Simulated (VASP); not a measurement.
# Ag (Fm-3m) in VASP: notebook

Runs on Ag. Level: PBE. Tasks: single point, relaxation of cell and atoms.

Everything below comes from runs of VASP 6.6.1. Logs are shortened: lines on timing, memory, paths and dates and some standing lists are left out, and cuts for length are marked.

**1. The cell of the first run**

Symmetry: Fm-3m, No. 225, cubic system. The conventional cell has a = 3.868 Å, b = 3.868 Å, c = 3.868 Å, α = 90.00°, β = 90.00°, γ = 90.00°. Within 3.6 Å of Ag (site symmetry m-3m) lie 12 Ag at 2.74 Å.

**2. Single point, PBE**

File INCAR:

```
ALGO     = Normal         # electronic algorithm
EDIFF    = 1E-6           # SCF threshold, eV
ENCUT    = 520            # plane-wave cutoff, eV
GGA      = PE             # functional
ISIF     = 2              # what is computed and relaxed
ISMEAR   = 0              # smearing method
LASPH    = True           # aspherical terms in the spheres
LCHARG   = False          # write CHGCAR
LREAL    = False          # projectors in reciprocal space
LWAVE    = False          # write WAVECAR
NBANDS   = 12             # bands
NELM     = 100            # most SCF steps
PREC     = Accurate       # precision mode
SIGMA    = 0.1            # smearing width, eV
```

File KPOINTS:

```
k-points
0
Gamma
  8 8 8
```

File POSCAR:

```
Ag
1.0
    0.0000000000      1.9341602430      1.9341602430
    1.9341602430      0.0000000000      1.9341602430
    1.9341602430      1.9341602430      0.0000000000
Ag
1
Direct
    0.0000000000      0.0000000000      0.0000000000
```

Potentials or basis: VASP PAW PBE potentials, release 64 (Ag).

On the command line:

```
$ cat potpaw_PBE.64/Ag/POTCAR > POTCAR
$ mpirun -np 1 vasp_std > vasp.out
```

OUTCAR:

```text
EDIFF = 1E-6
   ENCUT = 520
   GGA = PE
   ISIF = 2
   ISMEAR = 0
   LASPH = True
   LREAL = False
   NELM = 100
   PREC = Accurate

 ion  position               nearest neighbor table
   1  0.000  0.000  0.000-

  LATTYP: Found a face centered cubic cell.
 ALAT       =     3.8683204860

  Lattice vectors:

 A1 = (   0.0000000000,   1.9341602430,   1.9341602430)
 A2 = (   1.9341602430,   0.0000000000,   1.9341602430)
 A3 = (   1.9341602430,   1.9341602430,   0.0000000000)

Analysis of symmetry for initial positions (statically):
=====================================================================
 Subroutine PRICEL returns:
 Original cell was already a primitive cell.

 Routine SETGRP: Setting up the symmetry group for a
 face centered cubic supercell.

 Subroutine GETGRP returns: Found 48 space group operations
 (whereof 48 operations were pure point group operations)
 out of a pool of 48 trial point group operations.

The static configuration has the point symmetry O_h .

Analysis of symmetry for dynamics (positions and initial velocities):
=====================================================================
 Subroutine PRICEL returns:
 Original cell was already a primitive cell.

 Routine SETGRP: Setting up the symmetry group for a
 face centered cubic supercell.

 Subroutine GETGRP returns: Found 48 space group operations
 (whereof 48 operations were pure point group operations)
 out of a pool of 48 trial point group operations.

The dynamic configuration has the point symmetry O_h .

 Subroutine INISYM returns: Found 48 space group operations
 (whereof 48 operations are pure point group operations),
 and found     1 'primitive' translations

----------------------------------------------------------------------------------------

                                     Primitive cell

  volume of cell :      14.4713

  direct lattice vectors                    reciprocal lattice vectors
     0.000000000  1.934160243  1.934160243    -0.258510122  0.258510122  0.258510122
     1.934160243  0.000000000  1.934160243     0.258510122 -0.258510122  0.258510122
     1.934160243  1.934160243  0.000000000     0.258510122  0.258510122 -0.258510122

  length of vectors
     2.735315647  2.735315647  2.735315647     0.447752665  0.447752665  0.447752665

  position of ions in fractional coordinates (direct lattice)
     0.000000000  0.000000000  0.000000000

  ion indices of the primitive-cell ions
   primitive index   ion index
                 1           1

----------------------------------------------------------------------------------------

 KPOINTS: k-points

Automatic generation of k-mesh.
 Grid dimensions read from file:
 generate k-points for:    8    8    8

 Generating k-lattice:

  Cartesian coordinates                     Fractional coordinates (reciprocal lattice)
    -0.032313765  0.032313765  0.032313765     0.125000000  0.000000000  0.000000000
     0.032313765 -0.032313765  0.032313765     0.000000000  0.125000000  0.000000000
     0.032313765  0.032313765 -0.032313765     0.000000000  0.000000000  0.125000000

  Length of vectors
     0.055969083  0.055969083  0.055969083

  Shift w.r.t. Gamma in fractional coordinates (k-lattice)
     0.000000000  0.000000000  0.000000000

 Subroutine IBZKPT returns following result:
 ===========================================

 Found     29 irreducible k-points:

 Following reciprocal coordinates:
            Coordinates               Weight
  0.000000  0.000000  0.000000      1.000000
  0.125000  0.000000  0.000000      8.000000
  0.250000  0.000000  0.000000      8.000000
  0.375000  0.000000  0.000000      8.000000
  0.500000  0.000000  0.000000      4.000000
  0.125000  0.125000  0.000000      6.000000
[... 16 lines left out ...]
  0.500000  0.250000  0.125000     48.000000
 -0.375000  0.250000  0.125000     24.000000
 [... further k-points ...]
   k-points           NKPTS =     29   k-points in BZ     NKDIM =     29   number of bands    NBANDS=     12
   number of dos      NEDOS =    301   number of ions     NIONS =      1
   total plane-waves  NPLWV =   8000
   dimension x,y,z NGX =    20 NGY =   20 NGZ =   20
   dimension x,y,z NGXF=    40 NGYF=   40 NGZF=   40
   ions per type =               1
   NGX,Y,Z   is equivalent  to a cutoff of  12.16, 12.16, 12.16 a.u.
   NGXF,Y,Z  is equivalent  to a cutoff of  24.31, 24.31, 24.31 a.u.
 SYSTEM =  unknown system
   PREC   = accura    normal or accurate (medium, high low for compatibility)
   ISTART =      0    job   : 0-new  1-cont  2-samecut
   ICHARG =      2    charge: 1-file 2-atom 10-const
   ISPIN  =      1    spin polarized calculation?
   LNONCOLLINEAR =      F non collinear calculations
   LSORBIT =      F    spin-orbit coupling
   LASPH  =      T    aspherical Exc in radial PAW
   ENCUT  =  520.0 eV  38.22 Ry    6.18 a.u.   5.09  5.09  5.09*2*pi/ulx,y,z
   NELM   =    100;   NELMIN=  2; NELMDL= -5     # of ELM steps
[... 13 lines left out ...]
   EMIN   =  10.00;   EMAX   =-10.00  energy-range for DOS
   EFERMI =   0.00;   METHOD = LEGACY
   ISMEAR =     0;   SIGMA  =   0.10  broadening in eV -4-tet -1-fermi 0-gaus
   EFERMI_NEDOS =   21; number of points for ismear=-14 and -15
   IALGO  =     38    algorithm
   IMIX   =      4    mixing-type and parameters
     AMIX     =   0.40;   BMIX     =  1.00
     AMIX_MAG =   1.60;   BMIX_MAG =  1.00
  volume/ion in A,a.u.               =      14.47        97.66
  Fermi-wavevector in a.u.,A,eV,Ry     =   1.494067  2.823376 30.371399  2.232235
  Thomas-Fermi vector in A             =   2.606387
   LORBIT       =      0    0 simple, 1 ext, 2 COOP (PROOUT), +10 PAW based schemes
   GGA     = PE    functional components
   LHFCALC =     F    Hartree Fock is set to
   AEXX    =    0.0000 exact exchange contribution
   IVDW    =     0    specifies the selected vdW correction
   LEPSILON=     F    determine dielectric tensor
   LRPA    =     F    only Hartree local field effects (RPA)
 non-spin polarized calculation
 Gauss-broadening in eV      SIGMA  =   0.10
  energy-cutoff  :      520.00
  volume of cell :       14.47
 maximum number of plane-waves:       399
   NGX = 11   NGY = 11   NGZ = 11

 number of electron      11.0000005 magnetization

 Free energy of the ion-electron system (eV)
  ---------------------------------------------------
  ext. energy  EPLUGINS =         0.00000000
  ---------------------------------------------------
  free energy    TOTEN  =        -2.38905612 eV

  energy without entropy =       -2.38602189  energy(sigma->0) =       -2.38753901

 E-fermi :  10.8879     XC(G=0): -13.2160

 val. band max:       10.8133131667   @ k =   0.5000   0.2500   0.1250
 cond. band min:      11.1794842644   @ k =   0.5000   0.1250   0.0000
 fundamental gap:      0.3661710977
 Fermi energy:        10.8878729825

 k-point     1 :       0.0000    0.0000    0.0000
  band No.  band energies     occupation
      1       1.8765      2.00000
      2       5.4619      2.00000
      3       5.4619      2.00000
      4       5.4619      2.00000
      5       6.8433      2.00000
      6       6.8433      2.00000
      7      27.2081      0.00000
      8      31.7695      0.00000
      9      31.7695      0.00000
     10      31.7695      0.00000
     11      37.0440      0.00000
     12      39.5053      0.00000

 k-point     2 :       0.1250    0.0000    0.0000
  band No.  band energies     occupation
      1       2.4144      2.00000
      2       5.3338      2.00000
      3       5.6154      2.00000
      4       5.6154      2.00000
      5       6.7920      2.00000
      6       6.7920      2.00000
      7      27.3230      0.00000
      8      28.9565      0.00000
      9      32.2283      0.00000
     10      32.2283      0.00000
     11      36.5701      0.00000
     12      38.3487      0.00000

 k-point     3 :       0.2500    0.0000    0.0000
  band No.  band energies     occupation
      1       3.4314      2.00000
      2       5.6638      2.00000
      3       5.7206      2.00000
      4       5.7206      2.00000
      5       6.9946      2.00000
      6       6.9946      2.00000
      7      23.3896      0.00000
      8      28.0749      0.00000
      9      32.7785      0.00000
     10      32.7785      0.00000
     11      35.6085      0.00000
     12      36.0532      0.00000
[... 286 lines left out ...]
 k-point    23 :       0.5000    0.2500    0.1250
  band No.  band energies     occupation
      1       4.2852      2.00000
      2       5.0081      2.00000
      3       5.4448      2.00000
      4       6.4631      2.00000
      5       7.4969      2.00000
      6      10.8133      1.70832
      7      19.3576      0.00000
      8      24.0406      0.00000
      9      26.4329      0.00000
     10      31.5836      0.00000
     11      35.3769      0.00000
     12      39.6212      0.00000

 k-point    24 :      -0.3750    0.2500    0.1250
  band No.  band energies     occupation
      1       4.2179      2.00000
      2       4.8220      2.00000
      3       5.9551      2.00000
      4       6.2377      2.00000
      5       7.7939      2.00000
      6      13.4529      0.00000
      7      15.8007      0.00000
      8      24.6757      0.00000
      9      24.8933      0.00000
     10      30.7674      0.00000
     11      36.2928      0.00000
     12      40.2872      0.00000

 [... further k-points ...]
[... 5 lines left out ...]
  --------------------------------------------------------------------------------------
  -------------------------------------------------------------------------------------
  Total        3.2010753      3.2010753      3.2010753      0.0000000      0.0000000     -0.0000000
  in kB      354.4044093    354.4044093    354.4044093      0.0000000      0.0000000     -0.0000000
  external PRESSURE =     354.4044093 kB  Pullay stress =       0.0000000 kB

 VOLUME and BASIS-vectors are now :
 -----------------------------------------------------------------------------
  energy-cutoff  :      520.00
  volume of cell :       14.47
      direct lattice vectors                 reciprocal lattice vectors
     0.000000000  1.934160243  1.934160243    -0.258510122  0.258510122  0.258510122
     1.934160243  0.000000000  1.934160243     0.258510122 -0.258510122  0.258510122
     1.934160243  1.934160243  0.000000000     0.258510122  0.258510122 -0.258510122

 POSITION                                       TOTAL-FORCE (eV/Angst)
 -----------------------------------------------------------------------------------
      0.00000      0.00000      0.00000        -0.000000     -0.000000     -0.000000
 -----------------------------------------------------------------------------------
    total drift:                                0.000000      0.000000      0.000000

  FREE ENERGIE OF THE ION-ELECTRON SYSTEM (eV)
  ---------------------------------------------------
  free  energy   TOTEN  =        -2.3890561195 eV

  energy  without entropy=       -2.3860218908  energy(sigma->0) =       -2.38753901
```

Run time: 4.2 s. Hardware: 1 thread of Intel Xeon Platinum 8259CL at 2.50GHz (Skylake/Cascade Lake), shared host; peak memory 0.13 GiB.

What came out:

* Free energy: -2.3891 eV
* Pressure: 35.4 GPa

Levels at points of the mesh, in eV from the Fermi level:
```tsv
k point	band 3	band 4	band 5	band 6	band 7	band 8	band 9	band 10
(0.00, 0.00, 0.00)	-5.43	-5.43	-4.04	-4.04	16.32	20.88	20.88	20.88
(0.50, 0.00, 0.00)	-5.47	-2.99	-2.99	-0.82	4.68	15.58	19.62	19.62
(0.50, 0.50, 0.00)	-3.03	-2.71	-2.71	1.50	8.20	11.56	11.56	19.36
```

**3. Single point, PBE**

This run uses another cell than the first one, of 17.95 Å³/atom, 1.240 times its volume.

File INCAR:

```
PREC = Accurate
ENCUT = 520
EDIFF = 1E-6
ISMEAR = 0
SIGMA = 0.1
LREAL = False
LASPH = True
NELM = 60
ALGO = Normal
ISIF = 2
LWAVE = False
LCHARG = False
GGA = PE
NBANDS = 12
```

File KPOINTS:

```
Automatic mesh
0
Gamma
  8 8 8
```

File POSCAR:

```
Ag
1.0
    0.0000000000      2.0781799412      2.0781799412
    2.0781799412      0.0000000000      2.0781799412
    2.0781799412      2.0781799412      0.0000000000
Ag
1
Direct
    0.0000000000      0.0000000000      0.0000000000
```

Potentials or basis: VASP PAW PBE potentials, release 64 (Ag).

On the command line:

```
$ cat potpaw_PBE.64/Ag/POTCAR > POTCAR
$ mpirun -np 1 vasp_std > vasp.out
```

Run time: 6.8 s. Hardware: 1 thread of Intel Xeon Platinum 8259CL at 2.50GHz (Skylake/Cascade Lake), shared host; peak memory 0.13 GiB.

Results (log left out):

| Property | Result |
| --- | --- |
| Free energy | -2.6916 eV |
| Pressure | -0.1 GPa |

Levels at points of the mesh, in eV from the Fermi level:
```tsv
k point	band 4	band 5	band 6	band 7	band 8	band 9
(0.00, 0.00, 0.00)	-4.41	-3.46	-3.46	16.12	19.39	19.39
(0.50, 0.00, 0.00)	-2.74	-2.74	-0.05	3.54	15.34	17.56
(0.50, 0.50, 0.00)	-2.55	-2.55	1.87	6.57	10.62	10.62
```

**4. Relaxation of cell and atoms, PBE**

File INCAR:

```
SYSTEM = Ag
PREC     = Accurate       ! precision mode
ENCUT    = 600            ! plane-wave cutoff, eV
EDIFF    = 1E-7           ! SCF threshold, eV
ISMEAR   = 0              ! smearing method
SIGMA    = 0.1            ! smearing width, eV
LREAL    = .FALSE.        ! projectors in reciprocal space
LASPH    = .TRUE.         ! aspherical terms in the spheres
NELM     = 60             ! most SCF steps
ALGO     = Fast           ! electronic algorithm
ISIF     = 3              ! what is computed and relaxed
LWAVE    = .FALSE.        ! write WAVECAR
LCHARG   = .FALSE.        ! write CHGCAR
GGA      = PE             ! functional
IBRION   = 2              ! ionic algorithm
NSW      = 80             ! ionic steps
EDIFFG   = -0.05          ! ionic threshold
```

File KPOINTS:

```
regular mesh
0
G
  8 8 8
  0 0 0
```

File POSCAR:

```
Ag
1.0
    0.0000000000      1.9341602430      1.9341602430
    1.9341602430      0.0000000000      1.9341602430
    1.9341602430      1.9341602430      0.0000000000
Ag
1
Direct
    0.0000000000      0.0000000000      0.0000000000
```

On the command line:

```
$ cat potpaw_PBE.64/Ag/POTCAR > POTCAR
$ mpirun -np 1 vasp_std > vasp.out
```

Run time: 17 s. Hardware: 1 thread of Intel Xeon Platinum 8259CL at 2.50GHz (Skylake/Cascade Lake), shared host; peak memory 0.15 GiB.

The run converged. Its results:

| Property | Result |
| --- | --- |
| Free energy | -2.6887 eV |
| Relaxed volume | 18.02 Å³/atom |
| Relaxed cell | a = 2.943 Å, b = 2.943 Å, c = 2.943 Å, α = 60.00°, β = 60.00°, γ = 60.00° |
| Space group after relaxing (to 0.05 Å) | Fm-3m (No. 225) |
| Energy gained by relaxing | 299.4 meV/atom |
| Ionic steps | 3 |
| Pressure after relaxing | -0.3 GPa |

Step by step:
```csv
step,energy change (eV),largest force (eV/Å),pressure (GPa),volume (Å³)
1,0.0000,0.0000,35.45,14.47
2,-0.1246,0.0000,-10.23,22.27
3,-0.2994,0.0000,-0.34,18.02
```

Final structure:
```xyz
1
Lattice="0.0000 2.0809 2.0809 2.0809 0.0000 2.0809 2.0809 2.0809 0.0000" Properties=species:S:1:pos:R:3 pbc="T T T"
Ag    0.0000    0.0000    0.0000
```

Levels at points of the mesh, in eV from the Fermi level:
```tsv
k point	band 2	band 3	band 4	band 5	band 6	band 7	band 8	band 9
(0.00, 0.00, 0.00)	-4.39	-4.39	-4.39	-3.46	-3.46	16.11	19.36	19.36
(0.50, 0.00, 0.00)	-4.41	-4.41	-2.73	-2.73	-0.04	3.52	15.33	17.52
(0.50, 0.50, 0.00)	-5.75	-2.76	-2.54	-2.54	1.87	6.54	10.60	10.60
```

Caveat: the volume moved by over 15 % at a fixed basis, so the end points are rough.

**5. Single point, PBE**

This run uses another cell than the first one, of 17.83 Å³/atom, 1.232 times its volume.

File INCAR:

```
  PREC = Accurate
  ENCUT = 520
  EDIFF = 1E-6
  ISMEAR = 0
  SIGMA = 0.1
  LREAL = F
  LASPH = T
  NELM = 60
  ALGO = Normal
  ISIF = 2
  LWAVE = F
  LCHARG = F
  GGA = PE
  NBANDS = 12
```

File KPOINTS:

```
Automatic mesh
0
Gamma
  18 18 18
```

File POSCAR:

```
Ag
1.0
    0.0000000000      2.0736891821      2.0736891821
    2.0736891821      0.0000000000      2.0736891821
    2.0736891821      2.0736891821      0.0000000000
Ag
1
Direct
    0.0000000000      0.0000000000      0.0000000000
```

On the command line:

```
$ cat potpaw_PBE.64/Ag/POTCAR > POTCAR
$ mpirun -np 1 vasp_std > vasp.out
```

Wall time 31 s (1 thread of Intel Xeon Platinum 8259CL at 2.50GHz (Skylake/Cascade Lake), shared host); peak memory 0.16 GiB.

The run converged. Its results:

* Free energy: -2.7208 eV
* Pressure: -0.1 GPa

Levels at points of the mesh, in eV from the Fermi level:
```csv
k point,band 3,band 4,band 5,band 6,band 7,band 8,band 9,band 10
"(0.00, 0.00, 0.00)",-4.62,-4.62,-3.66,-3.66,15.95,19.26,19.26,19.26
"(0.50, 0.00, 0.00)",-4.64,-2.93,-2.93,-0.25,3.39,15.18,17.44,17.44
"(0.50, 0.50, 0.00)",-2.96,-2.74,-2.74,1.68,6.43,10.47,10.47,16.69
```

**6. Relaxation of cell and atoms, PBE**

This run uses another cell than the first one, of 17.95 Å³/atom, 1.240 times its volume.

File INCAR:

```
SYSTEM = Ag
ALGO = Fast
EDIFF = 1E-6
EDIFFG = -0.01
ENCUT = 600
GGA = PE
IBRION = 2
ISIF = 3
ISMEAR = 0
LASPH = .TRUE.
LCHARG = .FALSE.
LREAL = .FALSE.
LWAVE = .FALSE.
NELM = 60
NSW = 80
PREC = Accurate
SIGMA = 0.1
```

File KPOINTS:

```
k-points
0
G
  18 18 18
  0 0 0
```

File POSCAR:

```
Ag
1.0
    0.0000000000      2.0781799412      2.0781799412
    2.0781799412      0.0000000000      2.0781799412
    2.0781799412      2.0781799412      0.0000000000
Ag
1
Direct
    0.0000000000      0.0000000000      0.0000000000
```

Potentials or basis: VASP PAW PBE potentials, release 64 (Ag).

On the command line:

```
$ cat potpaw_PBE.64/Ag/POTCAR > POTCAR
$ mpirun -np 1 vasp_std > vasp.out
```

Wall time 63 s (1 thread of Intel Xeon Platinum 8259CL at 2.50GHz (Skylake/Cascade Lake), shared host); peak memory 0.17 GiB.

The run converged. Its results:

| Item | Value |
| --- | --- |
| Free energy | -2.7206 eV |
| Relaxed volume | 17.80 Å³/atom |
| Relaxed cell | a = 2.931 Å, b = 2.931 Å, c = 2.931 Å, α = 60.00°, β = 60.00°, γ = 60.00° |
| Space group after relaxing (to 0.05 Å) | Fm-3m (No. 225) |
| Energy gained by relaxing | 0.3 meV/atom |
| Ionic steps | 3 |
| Pressure after relaxing | 0.0 GPa |

The path:
```
step  energy change (eV)  largest force (eV/Å)  pressure (GPa)  volume (Å³)
   1              0.0000                0.0000           -0.66        17.95
   2             -0.0003                0.0000            0.19        17.76
   3             -0.0003                0.0000            0.05        17.80
```

Final structure:
```cif
data_structure
_symmetry_space_group_name_H-M 'P 1'
_symmetry_Int_Tables_number 1
_cell_length_a 2.9307
_cell_length_b 2.9307
_cell_length_c 2.9307
_cell_angle_alpha 60.000
_cell_angle_beta 60.000
_cell_angle_gamma 60.000
_cell_volume 17.80
loop_
_atom_site_label
_atom_site_type_symbol
_atom_site_fract_x
_atom_site_fract_y
_atom_site_fract_z
_atom_site_occupancy
Ag1 Ag 0.00000 0.00000 0.00000 1
```

Levels at points of the mesh, in eV from the Fermi level:
```
           k point  band 3  band 4  band 5  band 6  band 7  band 8  band 9
(0.00, 0.00, 0.00)   -4.62   -4.62   -3.67   -3.67   15.96   19.28   19.28
(0.50, 0.00, 0.00)   -4.64   -2.93   -2.93   -0.25    3.40   15.18   17.46
(0.50, 0.50, 0.00)   -2.96   -2.74   -2.74    1.68    6.44   10.48   10.48
```

**7. Overview**

| task | cell | k mesh | cutoff (eV) | gap on the mesh (eV) | pressure (GPa) | relaxed volume (Å³/atom) |
| --- | --- | --- | --- | --- | --- | --- |
| single point | a = 2.735 Å, angles 60.0°, 1 atom | 8 × 8 × 8 | 520 | none | 35.4 | - |
| single point | a = 2.939 Å, angles 60.0°, 1 atom | 8 × 8 × 8 | 520 | none | -0.1 | - |
| relaxation of cell and atoms | relaxed from a = 2.735 Å, angles 60.0°, 1 atom | 8 × 8 × 8 | 600 | none | -0.3 | 18.02 |
| single point | a = 2.933 Å, angles 60.0°, 1 atom | 18 × 18 × 18 | 520 | none | -0.1 | - |
| relaxation of cell and atoms | relaxed from a = 2.939 Å, angles 60.0°, 1 atom | 18 × 18 × 18 | 600 | none | 0.0 | 17.80 |

Alike in all rows: level PBE; potentials or basis VASP PAW PBE potentials, release 64 (Ag); no spin polarisation; smearing gaussian 0.1 eV.

Caveats: the volume moved by over 15 % at a fixed basis, so the end points are rough (some runs).

Absolute energies hang on the potentials; compare differences alone.
